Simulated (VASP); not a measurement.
Input of a VASP 6.6.1 run:

File INCAR:

```
ALGO = Normal
EDIFF = 1E-6
ENCUT = 520
GGA = PE
GGA_COMPAT = F
ISIF = 2
ISMEAR = -1
LASPH = T
LCHARG = F
LREAL = Auto
LWAVE = F
NBANDS = 192
NELM = 120
PREC = Accurate
SIGMA = 0.01
```

KPOINTS

```
Automatic mesh
0
Gamma
  1 1 1
  0.25 0.25 0.25
```

The input POSCAR:

```
TiAl36N36
1.0
    9.3892708700      0.0000000900      0.0000000000
   -4.6946355100      8.1313470500      0.0000000000
    0.0000000000      0.0000000000     10.0348065900
Al N Ti
36 36 1
Direct
    0.2221101297      0.1131645193      0.2510689147
    0.1125728149      0.2244867890      0.5015133032
    0.2223258184      0.1131441045      0.7486745193
    0.1113701136      0.2236044014      0.9992622090
    0.2203268567      0.4457416413      0.2504822567
    0.1109530272      0.5566012571      0.5008408438
    0.2226458676      0.4464321788      0.7515851883
    0.1094801534      0.5563743575      0.9998342180
    0.2211922565      0.7762679346      0.2496706815
    0.1140307242      0.8905631435      0.5029549852
    0.2232991776      0.7780811643      0.7485194590
    0.1152833345      0.8914878365      0.9922549987
    0.5571954406      0.1107832373      0.2483776820
    0.4440169043      0.2188304040      0.5026770526
    0.5571141105      0.1118085287      0.7495745865
    0.4438010840      0.2207980977      0.9934617983
    0.5244309502      0.4016725559      0.2451690501
    0.4395941964      0.5526963654      0.5000819851
    0.5556865644      0.4455638073      0.7482097370
    0.4451220923      0.5546971409      1.0011550208
    0.5475372088      0.7903342351      0.2407002047
    0.4466376946      0.8886901414      0.4996555693
    0.5566310346      0.7784899490      0.7510752631
    0.4441656255      0.8904717651      0.9960977235
    0.8915096005      0.1188516385      0.2529945124
    0.7777696917      0.2238781494      0.5018132592
    0.8896861322      0.1133711197      0.7515755219
    0.7790136818      0.2245994321      1.0004507720
    0.8823654523      0.4402178260      0.2505919748
    0.7817368522      0.5534636392      0.4991427543
    0.8888279543      0.4466477568      0.7513197123
    0.7727968997      0.5528600492      1.0067347995
    0.9308676305      0.8295594659      0.2446411874
    0.7832868119      0.8983779544      0.5023545750
    0.8889988671      0.7785147874      0.7494628753
    0.7796392992      0.8903218477      1.0013001157
    0.2228696331      0.1113793292      0.4420241646
    0.1115904408      0.2243520020      0.1903482626
    0.2213992328      0.1133317732      0.9367503913
    0.1120299218      0.2244909704      0.6911438639
    0.2201051965      0.4453660578      0.4406059011
    0.1076377275      0.5554449912      0.1907375078
    0.2225626462      0.4466525605      0.9419122247
    0.1113062261      0.5563608295      0.6908168023
    0.2237237823      0.7792652239      0.4397490834
    0.1315753613      0.8998981280      0.1809903344
    0.2233441034      0.7779409661      0.9376162775
    0.1127605553      0.8901871910      0.6919189660
    0.5557442089      0.1103380466      0.4394718484
    0.4291684342      0.1973945954      0.1814500343
    0.5571429851      0.1118405037      0.9385574017
    0.4448595485      0.2215560286      0.6915012201
    0.5466297225      0.4342958097      0.4400014051
    0.4424528018      0.5499032242      0.1929332651
    0.5530438201      0.4441631784      0.9369069464
    0.4445712097      0.5570329162      0.6899056736
    0.5591466804      0.7792659581      0.4369609878
    0.4388467791      0.8911433636      0.1854878799
    0.5563808421      0.7784428473      0.9429419406
    0.4460050151      0.8890734727      0.6899447376
    0.8915449076      0.1170049580      0.4426390245
    0.7780518965      0.2190299982      0.1900714262
    0.8892915604      0.1123825996      0.9408860963
    0.7787055621      0.2239848968      0.6915074982
    0.8909111164      0.4439319706      0.4412628146
    0.7406215417      0.5032129250      0.1862367733
    0.8884329559      0.4467538893      0.9402351620
    0.7780982494      0.5570897297      0.6883579607
    0.8979536726      0.7900903601      0.4425924865
    0.7808333786      0.9014259119      0.1924914031
    0.8894298500      0.7778837726      0.9420258293
    0.7785376396      0.8909939381      0.6919606210
    0.6806114027      0.6602614432      0.3162017097
```

Potentials or basis: VASP PAW PBE potentials, release 64 (Al, N, Ti_sv).

Command:

```console
$ cat potpaw_PBE.64/Al/POTCAR potpaw_PBE.64/N/POTCAR potpaw_PBE.64/Ti_sv/POTCAR > POTCAR
$ mpirun -np 1 vasp_std > vasp.out
```

Q: Predict the pressure.

A: 4.3 GPa.

Q: Estimate the largest force.

A: 1.236 eV/Å.

Q: What does it give for the band gap on the k mesh?

A: 0.19 eV.

Stress tensor (GPa, compression positive):
```
4.07 0.64 0.38
0.64 6.32 0.35
0.38 0.35 2.52
```

The PBE single point behind this (73 atoms in its input) took 51 min of wall time on one MPI rank of virtual AMD Turin. The host was shared with other jobs.
